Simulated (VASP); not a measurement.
# RbCl in VASP: notebook

Runs on RbCl. Level: LDA. Tasks: single point.

Program: VASP 6.6.1. These are calculated values, not measurements. Logs are shortened: lines on timing, memory, paths and dates and some standing lists are left out, and cuts for length are marked.

## 1. The cell of the first run

It takes space group I4/mmm (No. 139, tetragonal). The conventional cell has a = 4.509 Å, b = 4.509 Å, c = 6.409 Å, α = 90.00°, β = 90.00°, γ = 90.00°. Within 4.2 Å of Rb (site symmetry 4/mmm) lie 6 Cl at 3.19 to 3.20 Å. Within 4.2 Å of Cl (site symmetry 4/mmm) lie 6 Rb at 3.19 to 3.20 Å.

## 2. Single point, LDA (z stretched by +0.5 %, x and y held)

Input file INCAR:

```
SYSTEM = RbCl
  ALGO = Normal
  EDIFF = 1E-6
  ENCUT = 500
  GGA = CA
  GGA_COMPAT = .False.
  ISIF = 2
  ISMEAR = 0
  LASPH = .True.
  LCHARG = .False.
  LREAL = .False.
  LWAVE = .False.
  NBANDS = 15
  NELM = 120
  PREC = Accurate
  SIGMA = 0.01
```

Input file KPOINTS:

```
k-points
0
Gamma
  6 6 6
  0 0 0
```

Input file POSCAR:

```
RbCl
1.0
    0.0000000000      3.1885419031      3.2044846126
    3.1885419031      0.0000000000      3.2044846126
    3.1885419031      3.1885419031      0.0000000000
Rb Cl
1 1
Direct
    0.0000000000      0.0000000000      0.0000000000
    0.5000000000      0.5000000000      0.5000000000
```

Potentials or basis: VASP PAW LDA potentials, release 64 (Rb_sv, Cl).

The run is started by

```
$ cat potpaw_LDA.64/Rb_sv/POTCAR potpaw_LDA.64/Cl/POTCAR > POTCAR
$ mpirun -np 1 vasp_std > vasp.out
```

OUTCAR:

```text
SYSTEM = RbCl
   EDIFF = 1E-6
   ENCUT = 500
   GGA = CA
   ISIF = 2
   ISMEAR = 0
   LASPH = .True.
   LREAL = .False.
   NELM = 120
   PREC = Accurate

 ion  position               nearest neighbor table
   1  0.000  0.000  0.000-   2 3.19   2 3.19   2 3.19   2 3.19   2 3.20   2 3.20
   2  0.500  0.500  0.500-   1 3.19   1 3.19   1 3.19   1 3.19   1 3.20   1 3.20

  LATTYP: Found a body centered tetragonal cell.
 ALAT       =     4.5092792036
 C/A-ratio  =     1.4212846302

  Lattice vectors:

 A1 = (  -3.1885419031,   0.0000000000,   3.2044846126)
 A2 = (   3.1885419031,   0.0000000000,   3.2044846126)
 A3 = (   0.0000000000,   3.1885419031,  -3.2044846126)

Analysis of symmetry for initial positions (statically):
=====================================================================
 Subroutine PRICEL returns:
 Original cell was already a primitive cell.

 Routine SETGRP: Setting up the symmetry group for a
 body centered tetragonal supercell.

 Subroutine GETGRP returns: Found 16 space group operations
 (whereof 16 operations were pure point group operations)
 out of a pool of 16 trial point group operations.

The static configuration has the point symmetry D_4h.

Analysis of symmetry for dynamics (positions and initial velocities):
=====================================================================
 Subroutine PRICEL returns:
 Original cell was already a primitive cell.

 Routine SETGRP: Setting up the symmetry group for a
 body centered tetragonal supercell.

 Subroutine GETGRP returns: Found 16 space group operations
 (whereof 16 operations were pure point group operations)
 out of a pool of 16 trial point group operations.

The dynamic configuration has the point symmetry D_4h.

 Subroutine INISYM returns: Found 16 space group operations
 (whereof 16 operations are pure point group operations),
 and found     1 'primitive' translations

----------------------------------------------------------------------------------------

                                     Primitive cell

  volume of cell :      65.1587

  direct lattice vectors                    reciprocal lattice vectors
     0.000000000  3.188541903  3.204484613    -0.156811488  0.156811488  0.156031331
     3.188541903  0.000000000  3.204484613     0.156811488 -0.156811488  0.156031331
     3.188541903  3.188541903  0.000000000     0.156811488  0.156811488 -0.156031331

  length of vectors
     4.520566458  4.520566458  4.509279204     0.271155789  0.271155789  0.271155789

  position of ions in fractional coordinates (direct lattice)
     0.000000000  0.000000000  0.000000000
     0.500000000  0.500000000  0.500000000

  ion indices of the primitive-cell ions
   primitive index   ion index
                 1           1
                 2           2

----------------------------------------------------------------------------------------

 KPOINTS: k-points

Automatic generation of k-mesh.
 Grid dimensions read from file:
 generate k-points for:    6    6    6

 Generating k-lattice:

  Cartesian coordinates                     Fractional coordinates (reciprocal lattice)
    -0.026135248  0.026135248  0.026005222     0.166666667  0.000000000  0.000000000
     0.026135248 -0.026135248  0.026005222     0.000000000  0.166666667  0.000000000
     0.026135248  0.026135248 -0.026005222    -0.000000000 -0.000000000  0.166666667

  Length of vectors
     0.045192631  0.045192631  0.045192631

  Shift w.r.t. Gamma in fractional coordinates (k-lattice)
     0.000000000  0.000000000  0.000000000

 Subroutine IBZKPT returns following result:
 ===========================================

 Found     30 irreducible k-points:

 Following reciprocal coordinates:
            Coordinates               Weight
  0.000000  0.000000  0.000000      1.000000
  0.166667 -0.000000  0.000000      8.000000
  0.333333 -0.000000  0.000000      8.000000
  0.500000 -0.000000  0.000000      4.000000
  0.166667  0.166667  0.000000      2.000000
  0.333333  0.166667  0.000000      8.000000
[... 16 lines left out ...]
  0.333333  0.000000  0.333333      4.000000
  0.500000 -0.000000  0.333333     16.000000
 [... further k-points ...]
   k-points           NKPTS =     30   k-points in BZ     NKDIM =     30   number of bands    NBANDS=     15
   number of dos      NEDOS =    301   number of ions     NIONS =      2
   total plane-waves  NPLWV =  46656
   dimension x,y,z NGX =    36 NGY =   36 NGZ =   36
   dimension x,y,z NGXF=    72 NGYF=   72 NGZF=   72
   ions per type =               1   1
   NGX,Y,Z   is equivalent  to a cutoff of  13.24, 13.24, 13.27 a.u.
   NGXF,Y,Z  is equivalent  to a cutoff of  26.48, 26.48, 26.54 a.u.
 SYSTEM =  RbCl
   PREC   = accura    normal or accurate (medium, high low for compatibility)
   ISTART =      0    job   : 0-new  1-cont  2-samecut
   ICHARG =      2    charge: 1-file 2-atom 10-const
   ISPIN  =      1    spin polarized calculation?
   LNONCOLLINEAR =      F non collinear calculations
   LSORBIT =      F    spin-orbit coupling
   LASPH  =      T    aspherical Exc in radial PAW
   ENCUT  =  500.0 eV  36.75 Ry    6.06 a.u.   8.24  8.24  8.22*2*pi/ulx,y,z
   NELM   =    120;   NELMIN=  2; NELMDL= -5     # of ELM steps
   EDIFF  = 0.1E-05   stopping-criterion for ELM
   LREAL  =      F    real-space projection
   EDIFFG = 0.1E-04   stopping-criterion for IOM
   NSW    =      0    number of steps for IOM
   IBRION =     -1    ionic relax: 0-MD 1-quasi-New 2-CG
   NFREE  =      0    steps in history (QN), initial steepest desc. (CG)
   ISIF   =      2    stress and relaxation
   ISYM   =      2    0-nonsym 1-usesym 2-fastsym
   POTIM  = 0.5000    time-step for ionic-motion
   TEBEG  =    0.0;   TEEND  =   0.0 temperature during run
   PSTRESS=    0.0 pullay stress
   NELECT =      16.0000    total number of electrons
   NUPDOWN=      -1.0000    fix difference up-down
   EMIN   =  10.00;   EMAX   =-10.00  energy-range for DOS
   EFERMI =   0.00;   METHOD = LEGACY
   ISMEAR =     0;   SIGMA  =   0.01  broadening in eV -4-tet -1-fermi 0-gaus
   EFERMI_NEDOS =   21; number of points for ismear=-14 and -15
   IALGO  =     38    algorithm
   IMIX   =      4    mixing-type and parameters
     AMIX     =   0.40;   BMIX     =  1.00
     AMIX_MAG =   1.60;   BMIX_MAG =  1.00
  volume/ion in A,a.u.               =      32.58       219.86
  Fermi-wavevector in a.u.,A,eV,Ry     =   1.025158  1.937267 14.299020  1.050948
  Thomas-Fermi vector in A             =   2.158983
   LORBIT       =      0    0 simple, 1 ext, 2 COOP (PROOUT), +10 PAW based schemes
   GGA     = CA    functional components
   LHFCALC =     F    Hartree Fock is set to
   AEXX    =    0.0000 exact exchange contribution
   IVDW    =     0    specifies the selected vdW correction
   LEPSILON=     F    determine dielectric tensor
   LRPA    =     F    only Hartree local field effects (RPA)
 non-spin polarized calculation
 Gauss-broadening in eV      SIGMA  =   0.01
  energy-cutoff  :      500.00
  volume of cell :       65.16
 maximum number of plane-waves:      1676
 NGX is ok and might be reduce to    36
   NGX = 17   NGY = 17   NGZ = 17

 number of electron      15.9999998 magnetization

 Free energy of the ion-electron system (eV)
  ---------------------------------------------------
  ext. energy  EPLUGINS =         0.00000000
  ---------------------------------------------------
  free energy    TOTEN  =        -7.26732659 eV

  energy without entropy =       -7.26732659  energy(sigma->0) =       -7.26732659

 E-fermi :  -1.7180     XC(G=0):  -8.2713

 val. band max:       -1.7767321801   @ k =   0.0000   0.0000   0.0000
 cond. band min:       3.0589417175   @ k =   0.0000   0.0000   0.0000
 fundamental gap:      4.8356738975
 Fermi energy:        -1.7179531180

 k-point     1 :       0.0000    0.0000    0.0000
  band No.  band energies     occupation
      1     -25.3713      2.00000
      2     -13.7717      2.00000
      3      -9.4859      2.00000
      4      -9.4859      2.00000
      5      -9.4830      2.00000
      6      -1.7868      2.00000
      7      -1.7767      2.00000
      8      -1.7767      2.00000
      9       3.0589      0.00000
     10       5.9430      0.00000
     11       5.9769      0.00000
     12       5.9769      0.00000
     13       7.0621      0.00000
     14       7.0935      0.00000
     15      10.0552      0.00000

 k-point     2 :       0.1667   -0.0000    0.0000
  band No.  band energies     occupation
      1     -25.3645      2.00000
      2     -13.7982      2.00000
      3      -9.4892      2.00000
      4      -9.4884      2.00000
      5      -9.4711      2.00000
      6      -2.1105      2.00000
      7      -1.9033      2.00000
      8      -1.8987      2.00000
      9       3.7617      0.00000
     10       5.7750      0.00000
     11       6.3388      0.00000
     12       6.3585      0.00000
     13       7.5385      0.00000
     14       7.5738      0.00000
     15      11.2517      0.00000

 k-point     3 :       0.3333   -0.0000    0.0000
  band No.  band energies     occupation
      1     -25.3509      2.00000
      2     -13.8507      2.00000
      3      -9.4971      2.00000
      4      -9.4957      2.00000
      5      -9.4439      2.00000
      6      -2.6397      2.00000
      7      -2.1261      2.00000
      8      -2.1255      2.00000
      9       5.1762      0.00000
     10       5.8389      0.00000
     11       7.4082      0.00000
     12       7.4218      0.00000
     13       8.7241      0.00000
     14       8.7686      0.00000
     15      11.4176      0.00000
[... 343 lines left out ...]
 k-point    23 :       0.3333    0.0000    0.3333
  band No.  band energies     occupation
      1     -25.3450      2.00000
      2     -13.7681      2.00000
      3      -9.6441      2.00000
      4      -9.6023      2.00000
      5      -9.5957      2.00000
      6      -2.3833      2.00000
      7      -1.8772      2.00000
      8      -1.8666      2.00000
      9       4.3137      0.00000
     10       5.2432      0.00000
     11       7.9367      0.00000
     12       8.7970      0.00000
     13       8.8134      0.00000
     14       8.8514      0.00000
     15      10.3351      0.00000

 k-point    24 :       0.5000   -0.0000    0.3333
  band No.  band energies     occupation
      1     -25.3385      2.00000
      2     -13.7551      2.00000
      3      -9.7791      2.00000
      4      -9.6045      2.00000
      5      -9.5933      2.00000
      6      -2.2249      2.00000
      7      -2.0395      2.00000
      8      -1.9655      2.00000
      9       4.4581      0.00000
     10       6.3038      0.00000
     11       7.9190      0.00000
     12       8.6060      0.00000
     13       8.7847      0.00000
     14       9.6559      0.00000
     15      10.2924      0.00000

 [... further k-points ...]

------------------------ aborting loop because EDIFF is reached ----------------------------------------

  FORCE on cell =-STRESS in cart. coord.  units (eV):
  Direction    XX          YY          ZZ          XY          YZ          ZX
  --------------------------------------------------------------------------------------
  -------------------------------------------------------------------------------------
  Total        0.0057955      0.0057955     -0.0890073      0.0000000      0.0000000     -0.0000000
  in kB        0.1425055      0.1425055     -2.1885870      0.0000000      0.0000000     -0.0000000
  external PRESSURE =      -0.6345254 kB  Pullay stress =       0.0000000 kB

 VOLUME and BASIS-vectors are now :
 -----------------------------------------------------------------------------
  energy-cutoff  :      500.00
  volume of cell :       65.16
      direct lattice vectors                 reciprocal lattice vectors
     0.000000000  3.188541903  3.204484613    -0.156811488  0.156811488  0.156031331
     3.188541903  0.000000000  3.204484613     0.156811488 -0.156811488  0.156031331
     3.188541903  3.188541903  0.000000000     0.156811488  0.156811488 -0.156031331

 POSITION                                       TOTAL-FORCE (eV/Angst)
 -----------------------------------------------------------------------------------
      0.00000      0.00000      0.00000         0.000000     -0.000000     -0.000000
      3.18854      3.18854      3.20448        -0.000000      0.000000      0.000000
 -----------------------------------------------------------------------------------
    total drift:                                0.000000      0.000000      0.000000

  FREE ENERGIE OF THE ION-ELECTRON SYSTEM (eV)
  ---------------------------------------------------
  free  energy   TOTEN  =        -7.2673265855 eV

  energy  without entropy=       -7.2673265855  energy(sigma->0) =       -7.26732659
```

It took 40 s on 1 thread of Intel Xeon Platinum 8375C at 2.90GHz (Ice Lake), shared host; peak memory 0.17 GiB.

What came out:

- Free energy: -7.2673 eV
- Pressure: -0.1 GPa
- Band gap on the k mesh: 4.84 eV, direct

Levels at points of the mesh, in eV from the valence-band top:
```csv
k point,band 4,band 5,band 6,band 7,band 8,band 9,band 10,band 11,band 12,band 13
"(0.00, 0.00, 0.00)",-7.71,-7.71,-0.01,0.00,0.00,4.84,7.72,7.75,7.75,8.84
"(0.50, 0.00, 0.00)",-7.72,-7.65,-1.09,-0.45,-0.45,7.63,7.94,10.22,10.23,11.37
"(0.50, 0.50, 0.00)",-7.86,-7.86,-0.33,-0.09,-0.09,5.76,8.12,9.76,10.09,10.59
"(0.50, 0.00, 0.50)",-7.86,-7.86,-0.32,-0.11,-0.09,5.75,8.12,9.78,10.10,10.59
```

Caveat: the cell differs from its parent crystal (z stretched by +0.5 %, x and y held).

## 3. Single point, LDA (equal xy, yz and zx engineering shears of -0.5 %)

Input file INCAR:

```
SYSTEM = RbCl
PREC = Accurate ; ENCUT = 500
EDIFF = 1E-6 ; ISMEAR = 0
SIGMA = 0.01 ; LREAL = .FALSE.
LASPH = .TRUE. ; NELM = 120
ALGO = Normal ; ISIF = 2
LWAVE = .FALSE. ; LCHARG = .FALSE.
NBANDS = 15 ; GGA_COMPAT = .FALSE.
```

Input file KPOINTS:

```
Automatic mesh
0
G
  6 6 6
  0 0 0
```

Input file POSCAR:

```
RbCl
1.0
   -0.0159427095      3.1805705484      3.1805705484
    3.1805705484     -0.0159427095      3.1805705484
    3.1805705484      3.1805705484     -0.0159427095
Rb Cl
1 1
Direct
    0.0000000000      0.0000000000      0.0000000000
    0.5000000000      0.5000000000      0.5000000000
```

Potentials or basis: VASP PAW LDA potentials, release 64 (Rb_sv, Cl).

The run is started by

```
$ cat potpaw_LDA.64/Rb_sv/POTCAR potpaw_LDA.64/Cl/POTCAR > POTCAR
$ mpirun -np 1 vasp_std > vasp.out
```

Wall time 42 s (1 thread of Intel Xeon Platinum 8375C at 2.90GHz (Ice Lake), shared host); peak memory 0.18 GiB.

The run converged. Its results:

- Free energy: -7.2674 eV
- Pressure: 0.0 GPa
- Band gap on the k mesh: 4.85 eV, direct

Levels at points of the mesh, in eV from the valence-band top:
| k point | band 6 | band 7 | band 8 | band 9 | band 10 | band 11 |
| --- | --- | --- | --- | --- | --- | --- |
| (0.00, 0.00, 0.00) | -0.01 | -0.01 | 0.00 | 4.85 | 7.72 | 7.72 |
| (0.50, 0.00, 0.00) | -1.10 | -0.47 | -0.45 | 7.64 | 7.95 | 10.20 |
| (0.50, 0.50, 0.00) | -0.32 | -0.10 | -0.10 | 5.74 | 8.14 | 9.80 |
| (0.50, 0.50, 0.50) | -1.10 | -0.47 | -0.47 | 7.65 | 7.98 | 10.26 |

Caveat: the cell differs from its parent crystal (equal xy, yz and zx engineering shears of -0.5 %).

## 4. Single point, LDA (equal xy, yz and zx engineering shears of +0.5 %)

Input file INCAR:

```
  ALGO = Normal
  EDIFF = 1E-6
  ENCUT = 500
  GGA = CA
  GGA_COMPAT = F
  ISIF = 2
  ISMEAR = 0
  LASPH = T
  LCHARG = F
  LREAL = F
  LWAVE = F
  NBANDS = 15
  NELM = 120
  PREC = Accurate
  SIGMA = 0.01
```

Input file KPOINTS:

```
k-points
0
Gamma
  6 6 6
```

Input file POSCAR:

```
RbCl
1.0
    0.0159427095      3.1965132579      3.1965132579
    3.1965132579      0.0159427095      3.1965132579
    3.1965132579      3.1965132579      0.0159427095
Rb Cl
1 1
Direct
    0.0000000000      0.0000000000      0.0000000000
    0.5000000000      0.5000000000      0.5000000000
```

The run is started by

```
$ cat potpaw_LDA.64/Rb_sv/POTCAR potpaw_LDA.64/Cl/POTCAR > POTCAR
$ mpirun -np 1 vasp_std > vasp.out
```

It took 39 s on 1 thread of Intel Xeon Platinum 8375C at 2.90GHz (Ice Lake), shared host; peak memory 0.18 GiB.

The run converged. Its results:

```
Free energy            : -7.2674 eV
Pressure               : 0.0 GPa
Band gap on the k mesh : 4.85 eV, direct
```

Levels at points of the mesh, in eV from the valence-band top:
| k point | band 5 | band 6 | band 7 | band 8 | band 9 | band 10 | band 11 | band 12 |
| --- | --- | --- | --- | --- | --- | --- | --- | --- |
| (0.00, 0.00, 0.00) | -7.70 | -0.01 | 0.00 | 0.00 | 4.85 | 7.70 | 7.77 | 7.77 |
| (0.50, 0.00, 0.00) | -7.64 | -1.10 | -0.47 | -0.46 | 7.65 | 7.97 | 10.22 | 10.29 |
| (0.50, 0.50, 0.00) | -7.85 | -0.32 | -0.10 | -0.09 | 5.74 | 8.14 | 9.80 | 10.11 |
| (0.50, 0.50, 0.50) | -7.63 | -1.10 | -0.45 | -0.45 | 7.65 | 7.94 | 10.23 | 10.23 |

Caveat: the cell differs from its parent crystal (equal xy, yz and zx engineering shears of +0.5 %).

## 5. Single point, LDA (atom 1 moved by [0.01, 0.01, 0.01] A)

Input file INCAR:

```
SYSTEM = RbCl
  PREC = Accurate
  ENCUT = 500
  EDIFF = 1E-6
  ISMEAR = 0
  SIGMA = 0.01
  LREAL = .False.
  LASPH = .True.
  NELM = 120
  ALGO = Normal
  ISIF = 2
  LWAVE = .False.
  LCHARG = .False.
  GGA = CA
  NBANDS = 15
  GGA_COMPAT = .False.
```

Input file KPOINTS:

```
regular mesh
0
Gamma
  6 6 6
  0 0 0
```

Input file POSCAR:

```
RbCl
1.0
    0.0000000000      3.1885419031      3.1885419031
    3.1885419031      0.0000000000      3.1885419031
    3.1885419031      3.1885419031      0.0000000000
Rb Cl
1 1
Direct
    0.0015681149      0.0015681149      0.0015681149
    0.5000000000      0.5000000000      0.5000000000
```

The run is started by

```
$ cat potpaw_LDA.64/Rb_sv/POTCAR potpaw_LDA.64/Cl/POTCAR > POTCAR
$ mpirun -np 1 vasp_std > vasp.out
```

It took 36 s on 1 thread of Intel Xeon Platinum 8375C at 2.90GHz (Ice Lake), shared host; peak memory 0.18 GiB.

Results (log left out):

| Quantity | Value |
| --- | --- |
| Free energy | -7.2672 eV |
| Pressure | 0.0 GPa |
| Largest force | 0.028 eV/Å |
| Band gap on the k mesh | 4.86 eV, direct |

Forces in eV/Å, atoms in the order of the input:
```
Rb  -0.016 -0.016 -0.016
Cl   0.016  0.016  0.016
```

Levels at points of the mesh, in eV from the valence-band top:
```csv
k point,band 5,band 6,band 7,band 8,band 9,band 10,band 11,band 12
"(0.00, 0.00, 0.00)",-7.69,0.00,0.00,0.00,4.86,7.75,7.75,7.75
"(0.50, 0.00, 0.00)",-7.64,-1.09,-0.46,-0.46,7.65,7.96,10.25,10.25
"(0.50, 0.50, 0.50)",-7.64,-1.09,-0.46,-0.46,7.65,7.97,10.25,10.25
"(0.50, 0.50, 0.00)",-7.85,-0.32,-0.09,-0.09,5.75,8.15,9.80,10.11
```

Caveat: the cell differs from its parent crystal (atom 1 moved by [0.01, 0.01, 0.01] A).

## 6. Overview

```csv
cell,gap on the mesh (eV),pressure (GPa)
"a = 4.521, b = 4.521, c = 4.509 Å, angles 60.1, 60.1, 59.8°, 2 atoms",4.84,-0.1
"a = 4.498 Å, angles 60.3°, 2 atoms",4.85,0.0
"a = 4.521 Å, angles 59.7°, 2 atoms",4.85,0.0
"a = 4.509 Å, angles 60.0°, 2 atoms",4.86,0.0
```

Alike in all rows: task single point; level LDA; potentials or basis VASP PAW LDA potentials, release 64 (Rb_sv, Cl); no spin polarisation; k mesh 6 × 6 × 6; cutoff (eV) 500; smearing gaussian 0.01 eV.

Absolute energies hang on the potentials; compare differences alone.
